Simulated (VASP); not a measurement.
# Li (R-3m) in VASP: notebook, part 2 of 2

VASP 6.6.1. The steps go on from the part before.

**4. Relaxation of cell and atoms, RPBE**

This run uses another cell than the first one, of 21.06 Å³/atom.

Contents of INCAR:

```
SYSTEM = Li
PREC = Accurate ; ENCUT = 600
EDIFF = 1E-7 ; ISMEAR = -1
SIGMA = 0.1 ; LREAL = .FALSE.
LASPH = .TRUE. ; NELM = 60
ALGO = Normal ; ISIF = 3
LWAVE = .FALSE. ; LCHARG = .FALSE.
GGA = RP ; IBRION = 2
NSW = 80 ; EDIFFG = -0.01
```

Contents of KPOINTS:

```
regular mesh
0
G
  12 12 12
  0 0 0
```

Contents of POSCAR:

```
Li
1.0
    1.5504989657      0.8951809952      7.5883000000
   -1.5504989657      0.8951809952      7.5883000000
    0.0000000000     -1.7903619905      7.5883000000
Li
3
Direct
    1.0000000000      0.0000000000      0.0000000000
    0.2220000000      0.2220000000      0.2220000000
    0.7780000000      0.7780000000      0.7780000000
```

Potentials or basis: VASP PAW PBE potentials, release 64 (Li_sv).

On the command line:

```bash
cat potpaw_PBE.64/Li_sv/POTCAR > POTCAR
mpirun -np 1 vasp_std > vasp.out
```

OUTCAR:

```text
SYSTEM = Li
   PREC = Accurate
   ENCUT = 600
   EDIFF = 1E-7
   ISMEAR = -1
   LREAL = .FALSE.
   LASPH = .TRUE.
   NELM = 60
   ISIF = 3
   GGA = RP
   IBRION = 2
   NSW = 80
   EDIFFG = -0.01

 ion  position               nearest neighbor table
   1  0.000  0.000  0.000-
   2  0.222  0.222  0.222-
   3  0.778  0.778  0.778-

  LATTYP: Found a trigonal (rhomboedric) cell.
 ALAT       =     7.7966462628
 COS(alpha) =     0.9209034946

  Lattice vectors:

 A1 = (   1.5504989657,   0.8951809952,   7.5883000000)
 A2 = (  -1.5504989657,   0.8951809952,   7.5883000000)
 A3 = (   0.0000000000,  -1.7903619905,   7.5883000000)

Analysis of symmetry for initial positions (statically):
=====================================================================
 Subroutine PRICEL returns:
 Original cell was already a primitive cell.

 Routine SETGRP: Setting up the symmetry group for a
 trigonal (rhombohedral) supercell.

 Subroutine GETGRP returns: Found 12 space group operations
 (whereof 12 operations were pure point group operations)
 out of a pool of 12 trial point group operations.

The static configuration has the point symmetry D_3d.

Analysis of symmetry for dynamics (positions and initial velocities):
=====================================================================
[... 171 lines left out ...]
  external PRESSURE =      -1.6287765 kB  Pullay stress =       0.0000000 kB
[... 61 lines left out ...]
--------------------------------------- Ionic step        3  -------------------------------------------

 number of electron       9.0000000 magnetization

 Free energy of the ion-electron system (eV)
  ---------------------------------------------------
  ext. energy  EPLUGINS =         0.00000000
  ---------------------------------------------------
  free energy    TOTEN  =        -5.46516937 eV

  energy without entropy =       -5.41946030  energy(sigma->0) =       -5.44231484

 E-fermi :   0.5952     XC(G=0):  -6.9476

 val. band max:        0.5907515453   @ k =  -0.3333   0.1667   0.1667
 cond. band min:       0.6167190817   @ k =  -0.1667   0.1667   0.0833
 fundamental gap:      0.0259675365
 Fermi energy:         0.5952277434

 k-point     1 :       0.0000    0.0000    0.0000
  band No.  band energies     occupation
      1     -46.1511      2.00000
      2     -46.1397      2.00000
      3     -46.1360      2.00000
      4      -2.9236      2.00000
      5      -0.9649      2.00000
      6      -0.9648      2.00000
      7       6.2550      0.00000
      8       6.2707      0.00000
[... 243 lines left out ...]
 k-point    24 :      -0.4167    0.1667    0.0000
  band No.  band energies     occupation
      1     -46.1360      2.00000
      2     -46.1299      2.00000
      3     -46.1283      2.00000
      4       0.9746      0.04405
      5       1.7626      0.00002
      6       2.0640      0.00000
      7       4.2045      0.00000
      8       4.4510      0.00000

 [... further k-points ...]

------------------------ aborting loop because EDIFF is reached ----------------------------------------

  FORCE on cell =-STRESS in cart. coord.  units (eV):
  Direction    XX          YY          ZZ          XY          YZ          ZX
  --------------------------------------------------------------------------------------
  -------------------------------------------------------------------------------------
  Total        0.0034123      0.0034123     -0.0179733      0.0000000      0.0000000      0.0000000
  in kB        0.0875945      0.0875945     -0.4613774      0.0000000      0.0000000      0.0000000
  external PRESSURE =      -0.0953962 kB  Pullay stress =       0.0000000 kB
[... 18 lines left out ...]
  FREE ENERGIE OF THE ION-ELECTRON SYSTEM (eV)
  ---------------------------------------------------
  free  energy   TOTEN  =        -5.4651693718 eV

  energy  without entropy=       -5.4194603016  energy(sigma->0) =       -5.44231484

 reached required accuracy - stopping structural energy minimisation
```

CONTCAR:

```text
Li
   1.00000000000000
     1.5456776371887715    0.8923973998864239    7.5414192174817174
    -1.5456776371887715    0.8923973998864239    7.5414192174817174
     0.0000000000000000   -1.7847947998719187    7.5414192174816446
  Li
     3
Direct
     0.0000000000000000    0.0000000000000000    0.0000000000000000
     0.2220827885700488    0.2220827885700488    0.2220827885700488
     0.7779172114299512    0.7779172114299512    0.7779172114299512

  0.00000000E+00  0.00000000E+00  0.00000000E+00
  0.00000000E+00  0.00000000E+00  0.00000000E+00
  0.00000000E+00  0.00000000E+00  0.00000000E+00
```

Run time: 22 min. Hardware: 1 thread of Intel Xeon Platinum 8259CL at 2.50GHz (Skylake/Cascade Lake), shared host; peak memory 0.61 GiB.

Results:

- Free energy: -5.4652 eV
- Relaxed volume: 20.80 Å³/atom
- Relaxed cell: a = 7.750 Å, b = 7.750 Å, c = 7.750 Å, α = 23.01°, β = 23.01°, γ = 23.01°
- Space group after relaxing (to 0.1 Å): R-3m (No. 166)
- Energy gained by relaxing: 0.2 meV/atom
- Ionic steps: 3
- Pressure after relaxing: 0.0 GPa
- Largest force after relaxing: 0.006 eV/Å
- Band gap on the k mesh: zero (an odd number of electrons rules out a gap without spin polarisation)

Forces in eV/Å, atoms in the order of the input:
```
Li   0.000  0.000  0.000
Li   0.000  0.000  0.006
Li   0.000  0.000 -0.006
```

Step by step:
| step | energy change (eV) | largest force (eV/Å) | pressure (GPa) | volume (Å³) |
| --- | --- | --- | --- | --- |
| 1 | 0.0000 | 0.0098 | -0.16 | 63.19 |
| 2 | -0.0002 | 0.0089 | -0.12 | 63.00 |
| 3 | -0.0005 | 0.0062 | -0.01 | 62.41 |

Final structure:
```
Li
1.0
     1.54568    0.89240    7.54142
    -1.54568    0.89240    7.54142
     0.00000   -1.78479    7.54142
Li
3
Cartesian
  0.0000 0.0000 0.0000
  0.0000 0.0000 5.0245
  0.0000 0.0000 17.5998
```

Levels at points of the mesh, in eV from the Fermi level:
| k point | band 3 | band 4 | band 5 | band 6 | band 7 | band 8 |
| --- | --- | --- | --- | --- | --- | --- |
| (0.00, 0.00, 0.00) | -46.73 | -3.52 | -1.56 | -1.56 | 5.66 | 5.68 |
| (0.50, 0.00, 0.00) | -46.72 | -0.04 | 0.83 | 1.06 | 3.67 | 3.82 |
| (0.50, 0.50, 0.00) | -46.72 | 0.25 | 0.34 | 1.17 | 3.16 | 4.39 |
| (0.50, 0.50, 0.50) | -46.73 | -3.02 | -3.02 | 0.04 | 2.90 | 10.47 |

Caveat: the cutoff is under 1.25 times the usual one of these potentials, so pressure, stress and relaxed cells hold a basis-set (Pulay) error; the PAW data sets were made with another functional, which shifts forces and pressure a little.

**5. Summary**

| task | cell | k mesh | cutoff (eV) | gap on the mesh (eV) |
| --- | --- | --- | --- | --- |
| single point | a = 8.077 Å, angles 23.0°, 3 atoms, atomic positions A | 13 × 13 × 13 | 520 | none |
| single point | a = 7.778 Å, angles 23.0°, 3 atoms, atomic positions A | 15 × 15 × 15 | 520 | none |
| relaxation of cell and atoms | relaxed from a = 7.797 Å, angles 22.9°, 3 atoms, atomic positions B | 12 × 12 × 12 | 600 | none |

Alike in all rows: level RPBE; potentials or basis VASP PAW PBE potentials, release 64 (Li_sv); no spin polarisation; smearing fermi-dirac 0.1 eV.

Caveats: the cutoff is under 1.25 times the usual one of these potentials, so pressure, stress and relaxed cells hold a basis-set (Pulay) error; the PAW data sets were made with another functional, which shifts forces and pressure a little.

Absolute energies hang on the potentials; compare differences alone.

The gap in the log of VASP goes by the Fermi energy; the results here count the filled bands.